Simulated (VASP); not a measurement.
# NaF: single point with r2SCAN

NaF:

```
Na F
1.0
     3.86807    0.00000    0.00000
    -1.93403    3.34984    0.00000
     0.00000    0.00000    4.55141
Na F
2 2
Cartesian
  0.0000 2.2332 1.1379
  1.9340 1.1166 3.4136
  1.9340 1.1166 1.1379
  0.0000 2.2332 3.4136
```

* Program: VASP 6.6.1
* Task: single point
* Functional: r2SCAN
* Potentials or basis: VASP PAW PBE potentials, release 64 (Na_pv, F)
* Cutoff: 520 eV
* k mesh: 6 × 6 × 6
* Occupations: fermi-dirac, width 0.02 eV
* Spin: no spin polarisation
* Dipole correction: no
* Further INCAR settings: ALGO = Normal; EDIFF = 1e-06; NBANDS = 22

- Pressure: -0.5 GPa
- Band gap on the k mesh: 6.35 eV

Levels at points of the mesh, in eV from the valence-band top:
```csv
k point,band 11,band 12,band 13,band 14,band 15,band 16,band 17,band 18
"(0.00, 0.00, 0.00)",-0.60,-0.31,-0.31,0.00,6.35,13.68,13.83,16.41
"(0.50, 0.00, 0.00)",-0.70,-0.60,-0.36,-0.18,9.32,11.44,13.44,16.11
"(0.00, 0.00, 0.50)",-0.46,-0.46,-0.46,-0.46,8.65,8.65,17.43,17.43
"(0.50, 0.00, 0.50)",-0.48,-0.48,-0.27,-0.27,10.43,10.43,13.51,13.51
```

Run time: 100 s on 1 thread of Intel(R) Xeon(R) Platinum 8488C (Sapphire Rapids), with other jobs on the host, peak memory 0.18 GiB.

Caveat: the PAW data sets were made with another functional, which shifts forces and pressure a little. A k mesh can miss the band edges.
